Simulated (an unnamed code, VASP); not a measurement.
# S in VASP and in the unnamed code

Contents of POSCAR:

```
S
1.0
   14.0000000000      0.0000000000      0.0000000000
    0.0000000000     14.4000000000      0.0000000000
    0.0000000000      0.0000000000     14.8000000000
S
1
Direct
    0.5000000000      0.5000000000      0.5000000000
```

INCAR.step1

```
PREC = Accurate ; ENCUT = 520
ISMEAR = -1 ; SIGMA = 0.01
LREAL = False ; LASPH = True
NELM = 150 ; ISPIN = 2
MAGMOM = 2 ; ISYM = 0
NBANDS = 13 ; GGA = PE
ALGO = Normal ; EDIFF = 1E-4
LWAVE = True ; LCHARG = False
```

The input INCAR.step2:

```
PREC = Accurate ; ENCUT = 520
EDIFF = 1E-6 ; ISMEAR = -1
SIGMA = 0.01 ; LREAL = False
LASPH = True ; NELM = 150
ALGO = Normal ; ISIF = 2
LWAVE = False ; LCHARG = False
ISPIN = 2 ; MAGMOM = 2
LORBIT = 11 ; METAGGA = R2SCAN
LMIXTAU = True ; ISYM = 0
NBANDS = 13 ; ISTART = 1
```

File KPOINTS:

```
Automatic mesh
0
Gamma
  1 1 1
```

Input for the unnamed code:

```yaml
crystal:
  lattice:
    - [14.0, 0.0, 0.0]
    - [0.0, 14.4, 0.0]
    - [0.0, 0.0, 14.8]
  atoms:
    - { symbol: S, position: [0.5, 0.5, 0.5], spin: 2.0 }
  symmetry: { detect: false, time_reversal: true }
hamiltonian:
  xc: r2scan
  pseudopotentials:
    kind: paw
    paw:
      S: "pseudopotentials/S.paw"
basis:
  ecutwfc: 500
  fft_grid_basis: typed
kpoints:
  mp_grid: { grid: [1, 1, 1], shift: [0, 0, 0] }
magnetization:
  spin_polarized: true
scf:
  occupations: { method: fermi_dirac, width: 0.01 }
```

Alike in both runs: task single point; functional r2SCAN; k mesh 1 × 1 × 1; occupations fermi-dirac, width 0.01 eV; collinear spin.

```csv
,VASP,unnamed code
version,VASP 6.6.1,unnamed code
potentials or method,"VASP PAW PBE potentials, release 64 (S)","plane waves (500 eV) with PAW, scalar-relativistic"
plane-wave cutoff (eV),520,500
valence electrons in the cell,6,6
```

```tsv
	VASP	unnamed code	unnamed code less VASP
gap on the k mesh at the Fermi level (eV)	1.43	1.29	-0.133
net moment per atom (μB)	1.97	2.00	+0.028
size of the moment on the site where the two differ most (μB)	1.14	2.00	+0.864
```

VASP's potentials were made for PBE, not for r2SCAN. Site moments also hang on the region over which each program counts them. The unnamed code's warnings: stability check not made.

Time and hardware:

- unnamed code: 16 min of wall time on 4 threads of an Arm Neoverse V1, started by `dft run input.yaml --threads 4 --pin off --max-ram 10240MiB --backend cpu --events-out ev --progress --plain --runs-dir out`.

Each time is that of a single run on a shared host, so it is rough. A time includes anything else that the run computed. The unnamed code was a development build. These times show the scale of the cost.
